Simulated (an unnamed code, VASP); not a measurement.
**One calculation of HgTe, two programs**

INCAR

```
ALGO = Normal ; EDIFF = 1E-6
ENCUT = 520 ; GGA = PS
ISIF = 2 ; ISMEAR = -1
LASPH = T ; LCHARG = F
LREAL = F ; LWAVE = F
NBANDS = 36 ; NELM = 60
PREC = Accurate ; SIGMA = 0.05
```

The input KPOINTS:

```
k-points
0
Gamma
  7 7 3
```

Contents of POSCAR:

```
HgTe
1.0
    4.6241920132      0.0000000000      0.0000000000
   -2.3120960066      4.0046677554      0.0000000000
    0.0000000000      0.0000000000     10.3532322460
Hg Te
3 3
Direct
    0.6838584700      0.0000000000      0.3333333333
    0.0000000000      0.6838584700      0.6666666667
    0.3161415300      0.3161415300      0.0000000000
    0.5144290500      0.0000000000      0.8333333333
    0.0000000000      0.5144290500      0.1666666667
    0.4855709500      0.4855709500      0.5000000000
```

Contents of input.yaml:

```yaml
crystal:
  lattice:
    - [4.6241920132, 0.0, 0.0]
    - [-2.3120960066, 4.0046677554, 0.0]
    - [0.0, 0.0, 10.353232246]
  atoms:
    - { symbol: Hg, position: [0.68385847, 0.0, 0.3333333333] }
    - { symbol: Hg, position: [0.0, 0.68385847, 0.6666666667] }
    - { symbol: Hg, position: [0.31614153, 0.31614153, 0.0] }
    - { symbol: Te, position: [0.51442905, 0.0, 0.8333333333] }
    - { symbol: Te, position: [0.0, 0.51442905, 0.1666666667] }
    - { symbol: Te, position: [0.48557095, 0.48557095, 0.5] }
kpoints:
  mp_grid: { grid: [7, 7, 3] }
scf:
  occupations: { method: fermi_dirac, width: 0.05 }
hamiltonian:
  xc: pbesol
  pseudopotentials: { kind: all_electron, lapw: { basis_error: 0.001 } }
output:
  forces: true
  stress: true
  eigenvalues: true
```

Change from the starting cell: volume scaled by 0.98.

Alike in both runs: task single point; functional PBEsol; k mesh 7 × 7 × 3; occupations fermi-dirac, width 0.05 eV; no spin polarisation.

```csv
,VASP,unnamed code
version,VASP 6.6.1,unnamed code
potentials or method,"VASP PAW PBE potentials, release 64 (Hg, Te), cutoff 520 eV","all-electron LAPW, scalar-relativistic"
```

```csv
,VASP,unnamed code,unnamed code less VASP
gap on the k mesh at the Fermi level (eV),0.65,0.67,+0.019
least direct gap on the mesh (eV),0.81,0.82,+0.015
pressure (GPa),-0.7,-0.9,-0.18
"traceless stress, the component that is largest in VASP (GPa)",-0.09,-0.12,-0.027
rms of the force components (eV/Å),0.072,0.053,-0.0188
```

VASP's potentials were made for PBE, not for PBEsol. Atom by atom the forces differ by 0.019 eV/Å (rms over components). The unnamed code ran all-electron here, and VASP with PAW potentials.

Neither program's run includes spin-orbit coupling.

How long it took:

|  | VASP | unnamed code |
| --- | --- | --- |
| wall time | not given | 32 s |
| run on | 1 core | 4 threads |
| processor | AMD EPYC 7R13 | Intel Xeon 6975P-C (Granite Rapids) |
| launch command | `mpirun -np 1 vasp_std > vasp.out` | `dft run input.yaml --threads 4 --pin off --max-ram 12288MiB --backend cpu --events-out ev --progress --plain --runs-dir out` |

Each time is that of a single run on a host shared with other jobs, which can slow it. A time includes anything else that the run computed. The unnamed code was a development build.
